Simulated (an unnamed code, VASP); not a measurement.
## TaWC2 in VASP and in the unnamed code

```
W Ta C
1.0
     1.57186    0.90751    5.10162
    -1.57186    0.90751    5.10162
     0.00000   -1.81502    5.10162
W Ta C
1 1 2
Direct
  0.00000 0.00000 0.00000
  0.50000 0.50000 0.50000
  0.25093 0.25093 0.25093
  0.74907 0.74907 0.74907
```

Alike in both runs: functional LDA; k mesh 10 × 10 × 10; occupations fermi-dirac, width 0.05 eV; no spin polarisation; Hubbard terms Ta d U = 6.0 eV, W d U = 6.0 eV.

```csv
,VASP,unnamed code
version,VASP 6.6.1,unnamed code
potentials or method,"VASP PAW LDA potentials, release 64 (W_sv, Ta_sv_GW, C)",unnamed-code PAW
plane-wave cutoff (eV),700,420
valence electrons in the cell,35,35
task,single point,band structure
```

The unnamed code gave:

| Quantity | Value |
| --- | --- |
| gap on the k mesh at the Fermi level (eV) | none |
| pressure (GPa) | -13.2 |
| traceless stress, the component that is largest in VASP (GPa) | -0.64 |
| rms of the force components (eV/Å) | 0.108 |

Problem. Estimate VASP's values.

Solution. gap on the k mesh at the Fermi level (eV): none; pressure (GPa): -0.5; traceless stress, the component that is largest in VASP (GPa): 0.02; rms of the force components (eV/Å): 0.019.

LDA's correlation is that of Perdew and Zunger in VASP and of Perdew and Wang (1992) in the unnamed code. The programs project onto different local orbitals, so the same U acts differently, and such runs can settle in different states. Atom by atom the forces differ by 0.127 eV/Å (rms over components). A gap of «none» marks a metal or a gap that the smearing closes.

Neither program's run includes spin-orbit coupling.

How long it took:

|  | VASP | unnamed code |
| --- | --- | --- |
| wall time | not given | 12 s |
| run on | 1 core | 2 threads |
| processor | AMD EPYC 7R43 (Zen 3) | Arm Neoverse V1 |
| launch command | `mpirun -np 1 vasp_std > vasp.out` | `dft run input.yaml --threads 2 --pin off --max-ram 5632MiB --backend cpu --events-out ev --progress --plain --runs-dir out` |

Each run was timed once on a host shared with other jobs, which can slow it. A time includes anything else that the run computed. The unnamed code was a development build.
